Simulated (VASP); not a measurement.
# Si3O in VASP: single point with PBEsol

Aim: the single point of Si3O with PBEsol.

All numbers are computed with VASP 6.6.1; they aren't measurements. Logs are shortened: lines on timing, memory, paths and dates and some standing lists are left out, and cuts for length are marked.

## Step 1: The cell of the first run

The cell holds a slab with vacuum, 8 atoms: a = 3.825 Å, b = 3.825 Å, c = 26.771 Å, α = 90.00°, β = 90.00°, γ = 120.00°.

## Step 2: Single point, PBEsol, collinear spin

Contents of INCAR:

```
PREC = Accurate ; ENCUT = 520
EDIFF = 1E-6 ; ISMEAR = 0
SIGMA = 0.05 ; LREAL = F
LASPH = T ; NELM = 150
ALGO = Normal ; ISIF = 2
LWAVE = F ; LCHARG = F
ISPIN = 2 ; MAGMOM = 0 0 0 0 0 0 2 0
LORBIT = 11 ; LDIPOL = T
IDIPOL = 3 ; DIPOL = 0.5 0.5 0.499
GGA = PS ; NBANDS = 32
KPAR = 4
```

Contents of KPOINTS:

```
Automatic mesh
0
Gamma
  9 9 1
```

Contents of POSCAR:

```
Si3O
1.0
    3.8248883485      0.0000000000      0.0000000000
   -1.9124441742      3.3124504764      0.0000000000
    0.0000000000      0.0000000000     26.7711317360
Si O
6 2
Direct
    0.6666666667      0.3333333333      0.3175061885
    0.3333333333      0.6666666667      0.3472707444
    0.3333333333      0.6666666667      0.4356241103
    0.6672193907      0.3344822257      0.4652813315
    0.6484833034      0.2981041685      0.5512750270
    0.1542047717      0.3096278688      0.5998599707
    0.0143437991     -0.1120624189      0.6368798568
    0.3025599006     -0.2611459944      0.6356881757
```

Potentials or basis: VASP PAW PBE potentials, release 64 (Si, O).

Launch:

```bash
$ cat potpaw_PBE.64/Si/POTCAR potpaw_PBE.64/O/POTCAR > POTCAR
$ mpirun -np 4 vasp_std > vasp.out
```

OUTCAR:

```text
PREC = Accurate
   ENCUT = 520
   EDIFF = 1E-6
   ISMEAR = 0
   LREAL = F
   LASPH = T
   NELM = 150
   ISIF = 2
   ISPIN = 2
   LORBIT = 11
   GGA = PS

 ion  position               nearest neighbor table
   1  0.667  0.333  0.318-   2 2.35   2 2.35   2 2.35
   2  0.333  0.667  0.347-   1 2.35   1 2.35   1 2.35   3 2.37
   3  0.333  0.667  0.436-   4 2.34   4 2.34   4 2.35   2 2.37
   4  0.667  0.334  0.465-   5 2.31   3 2.34   3 2.34   3 2.35
   5  0.648  0.298  0.551-   4 2.31   6 2.31   6 2.31
   6  0.154  0.310  0.600-   8 1.73   7 1.73   5 2.31   5 2.31
   7  0.014  0.888  0.637-   8 1.47   6 1.73
   8  0.303  0.739  0.636-   7 1.47   6 1.73

  LATTYP: Found a hexagonal cell.
 ALAT       =     3.8248883485
 C/A-ratio  =     6.9991929951

  Lattice vectors:

 A1 = (   3.8248883485,   0.0000000000,   0.0000000000)
 A2 = (  -1.9124441742,   3.3124504764,   0.0000000000)
 A3 = (   0.0000000000,   0.0000000000,  26.7711317360)

Analysis of symmetry for initial positions (statically):
=====================================================================
 Subroutine PRICEL returns:
 Original cell was already a primitive cell.

 Routine SETGRP: Setting up the symmetry group for a
 hexagonal supercell.

 Subroutine GETGRP returns: Found  1 space group operations
 (whereof  1 operations were pure point group operations)
 out of a pool of 24 trial point group operations.

The static configuration has the point symmetry C_1 .

Analysis of symmetry for dynamics (positions and initial velocities):
=====================================================================
 Subroutine PRICEL returns:
 Original cell was already a primitive cell.

 Routine SETGRP: Setting up the symmetry group for a
 hexagonal supercell.

 Subroutine GETGRP returns: Found  1 space group operations
 (whereof  1 operations were pure point group operations)
 out of a pool of 24 trial point group operations.

The dynamic configuration has the point symmetry C_1 .

Analysis of structural, dynamic, and magnetic symmetry:
=====================================================================
 Subroutine PRICEL returns:
 Original cell was already a primitive cell.

 Routine SETGRP: Setting up the symmetry group for a
 hexagonal supercell.

 Subroutine GETGRP returns: Found  1 space group operations
 (whereof  1 operations were pure point group operations)
 out of a pool of 24 trial point group operations.

The overall configuration has the point symmetry C_1 .

 Subroutine INISYM returns: Found  1 space group operations
 (whereof  1 operations are pure point group operations),
 and found     1 'primitive' translations

----------------------------------------------------------------------------------------

                                     Primitive cell

  volume of cell :     339.1836

  direct lattice vectors                    reciprocal lattice vectors
     3.824888349  0.000000000  0.000000000     0.261445540  0.150945653  0.000000000
    -1.912444174  3.312450476  0.000000000     0.000000000  0.301891306  0.000000000
     0.000000000  0.000000000 26.771131736     0.000000000  0.000000000  0.037353669

  length of vectors
     3.824888349  3.824888348 26.771131736     0.301891306  0.301891306  0.037353669

  position of ions in fractional coordinates (direct lattice)
     0.666666667  0.333333333  0.317506188
     0.333333333  0.666666667  0.347270744
     0.333333333  0.666666667  0.435624110
     0.667219391  0.334482226  0.465281332
     0.648483303  0.298104168  0.551275027
     0.154204772  0.309627869  0.599859971
     0.014343799  0.887937581  0.636879857
     0.302559901  0.738854006  0.635688176

  ion indices of the primitive-cell ions
   primitive index   ion index
                 1           1
                 2           2
                 3           3
                 4           4
                 5           5
                 6           6
                 7           7
                 8           8

----------------------------------------------------------------------------------------

 KPOINTS: Automatic mesh

Automatic generation of k-mesh.
 Grid dimensions read from file:
[... 58 lines left out ...]
   ICHARG =      2    charge: 1-file 2-atom 10-const
   ISPIN  =      2    spin polarized calculation?
   LNONCOLLINEAR =      F non collinear calculations
   LSORBIT =      F    spin-orbit coupling
   LASPH  =      T    aspherical Exc in radial PAW
   ENCUT  =  520.0 eV  38.22 Ry    6.18 a.u.   7.11  7.11 49.78*2*pi/ulx,y,z
   NELM   =    150;   NELMIN=  2; NELMDL= -5     # of ELM steps
   EDIFF  = 0.1E-05   stopping-criterion for ELM
   LREAL  =      F    real-space projection
   EDIFFG = 0.1E-04   stopping-criterion for IOM
   NSW    =      0    number of steps for IOM
   IBRION =     -1    ionic relax: 0-MD 1-quasi-New 2-CG
   NFREE  =      0    steps in history (QN), initial steepest desc. (CG)
   ISIF   =      2    stress and relaxation
   ISYM   =      2    0-nonsym 1-usesym 2-fastsym
   POTIM  = 0.5000    time-step for ionic-motion
   TEBEG  =    0.0;   TEEND  =   0.0 temperature during run
   PSTRESS=    0.0 pullay stress
   NELECT =      36.0000    total number of electrons
   NUPDOWN=      -1.0000    fix difference up-down
   EMIN   =  10.00;   EMAX   =-10.00  energy-range for DOS
   EFERMI =   0.00;   METHOD = LEGACY
   ISMEAR =     0;   SIGMA  =   0.05  broadening in eV -4-tet -1-fermi 0-gaus
   EFERMI_NEDOS =   21; number of points for ismear=-14 and -15
   IALGO  =     38    algorithm
   IMIX   =      4    mixing-type and parameters
     AMIX     =   0.40;   BMIX     =  1.00
     AMIX_MAG =   1.60;   BMIX_MAG =  1.00
  volume/ion in A,a.u.               =      42.40       286.12
  Fermi-wavevector in a.u.,A,eV,Ry     =   0.775111  1.464748  8.174345  0.600797
  Thomas-Fermi vector in A             =   1.877310
   LORBIT       =     11    0 simple, 1 ext, 2 COOP (PROOUT), +10 PAW based schemes
   GGA     = PS    functional components
   LHFCALC =     F    Hartree Fock is set to
   AEXX    =    0.0000 exact exchange contribution
   IVDW    =     0    specifies the selected vdW correction
   LEPSILON=     F    determine dielectric tensor
   LRPA    =     F    only Hartree local field effects (RPA)
 spin polarized calculation
 Gauss-broadening in eV      SIGMA  =   0.05
  energy-cutoff  :      520.00
  volume of cell :      339.18
 maximum number of plane-waves:      9189
   NGX = 15   NGY = 15   NGZ = 99

 dipolmoment           0.000000      0.000000     -0.157754 electrons x Angstroem

 number of electron      36.0000001 magnetization       0.0000124

 dipolmoment           0.000000      0.000000      0.093536 electrons x Angstroem

 Free energy of the ion-electron system (eV)
  ---------------------------------------------------
  ext. energy  EPLUGINS =         0.00000000
  ---------------------------------------------------
  free energy    TOTEN  =       -44.68937109 eV

  energy without entropy =      -44.67956216  energy(sigma->0) =      -44.68446662

 E-fermi :  -1.1050     XC(G=0):  -4.3654

 val. band max:       -1.1187506747   @ k =   0.4444   0.3333   0.0000
 cond. band min:      -1.1023141673   @ k =  -0.2222   0.2222   0.0000
 fundamental gap:      0.0164365074
 Fermi energy:        -1.1050072018

 spin component 1

 k-point     1 :       0.0000    0.0000    0.0000
  band No.  band energies     occupation
      1     -24.3494      1.00000
      2     -17.8027      1.00000
      3     -12.8433      1.00000
      4     -12.0957      1.00000
      5     -11.3586      1.00000
      6      -9.8009      1.00000
[... 781 lines left out ...]
     29       5.3094      0.00000
     30       5.6277      0.00000

 [... further k-points ...]

 spin component 2

 k-point     1 :       0.0000    0.0000    0.0000
  band No.  band energies     occupation
      1     -24.3494      1.00000
      2     -17.8027      1.00000
      3     -12.8433      1.00000
      4     -12.0957      1.00000
      5     -11.3586      1.00000
      6      -9.8009      1.00000
[... 781 lines left out ...]
     29       5.3124      0.00000
     30       5.6280      0.00000

 [... further k-points ...]

 [bands above 30 left out]

------------------------ aborting loop because EDIFF is reached ----------------------------------------

 vacuum level on the upper side and lower side of the slab       (xc-potential included)         0.654        -0.656

  FORCE on cell =-STRESS in cart. coord.  units (eV):
  Direction    XX          YY          ZZ          XY          YZ          ZX
  --------------------------------------------------------------------------------------
  -------------------------------------------------------------------------------------
  Total        1.2587244     -3.7287550     -0.5597250      1.7419283     -0.1103514     -0.0041317
  in kB        5.9457458    -17.6132517     -2.6439329      8.2282214     -0.5212588     -0.0195165
  external PRESSURE =      -4.7704796 kB  Pullay stress =       0.0000000 kB

 VOLUME and BASIS-vectors are now :
 -----------------------------------------------------------------------------
  energy-cutoff  :      520.00
  volume of cell :      339.18
      direct lattice vectors                 reciprocal lattice vectors
     3.824888349  0.000000000  0.000000000     0.261445540  0.150945653  0.000000000
    -1.912444174  3.312450476  0.000000000     0.000000000  0.301891306  0.000000000
     0.000000000  0.000000000 26.771131736     0.000000000  0.000000000  0.037353669

 POSITION                                       TOTAL-FORCE (eV/Angst)
 -----------------------------------------------------------------------------------
      1.91244      1.10415      8.50000         0.001737     -0.019590      0.600232
     -0.00000      2.20830      9.29683        -0.006634      0.062101     -0.669739
     -0.00000      2.20830     11.66215         0.006814     -0.027334      0.143109
      1.91236      1.10796     12.45611        -0.000663     -0.006059      0.005230
      1.91027      0.98746     14.75826        -0.001892     -0.009258     -0.086904
     -0.00233      1.02563     16.05893         0.004780     -0.007885     -0.040946
     -1.64327      2.94125     17.04999        -0.181076      0.029026      0.020059
     -0.25576      2.44742     17.01809         0.176935     -0.021001      0.028959
 -----------------------------------------------------------------------------------
    total drift:                                0.000353      0.000305      0.000216

  FREE ENERGIE OF THE ION-ELECTRON SYSTEM (eV)
  ---------------------------------------------------
  free  energy   TOTEN  =       -44.6893710910 eV

  energy  without entropy=      -44.6795621563  energy(sigma->0) =      -44.68446662

 vacuum level on the upper side and lower side of the slab         5.020         3.659

 total charge

# of ion       s       p       d       tot
------------------------------------------
    1        0.806   0.844   0.000   1.650
    2        0.756   0.921   0.000   1.677
    3        0.770   0.904   0.000   1.674
    4        0.755   0.933   0.000   1.688
    5        0.781   0.882   0.000   1.663
    6        0.723   0.888   0.000   1.611
    7        1.586   3.339   0.000   4.925
    8        1.585   3.341   0.000   4.926
--------------------------------------------------
tot          7.762  12.052   0.000  19.814

 magnetization (x)

# of ion       s       p       d       tot
------------------------------------------
    1       -0.000  -0.000   0.000  -0.000
    2        0.000  -0.000   0.000  -0.000
    3        0.000   0.000   0.000   0.000
    4       -0.000  -0.000   0.000  -0.000
    5        0.000  -0.000   0.000  -0.000
    6        0.000   0.000   0.000   0.000
    7       -0.000  -0.000   0.000  -0.000
    8       -0.000  -0.000   0.000  -0.000
--------------------------------------------------
tot         -0.000  -0.000   0.000  -0.000
```

Run time: 15 min. Hardware: 4 MPI ranks of Oxide Virtual Turin-like, shared host; peak memory 0.91 GiB.

Results:

| Quantity | Value |
| --- | --- |
| Free energy | -44.6894 eV |
| Largest force | 0.673 eV/Å |
| Band gap on the k mesh | zero (filled and empty bands overlap) |
| Net moment | 0.00 μB per cell |
| Valence electrons inside the program's atomic spheres | Si 1.65, 1.68, 1.67, 1.69, 1.66, 1.61; O 4.92, 4.93 |

Forces in eV/Å, atoms in the order of the input:
```
Si   0.002 -0.020  0.600
Si  -0.007  0.062 -0.670
Si   0.007 -0.027  0.143
Si  -0.001 -0.006  0.005
Si  -0.002 -0.009 -0.087
Si   0.005 -0.008 -0.041
O   -0.181  0.029  0.020
O    0.177 -0.021  0.029
```

Caveat: the PAW data sets were made with another functional, which shifts forces and pressure a little.
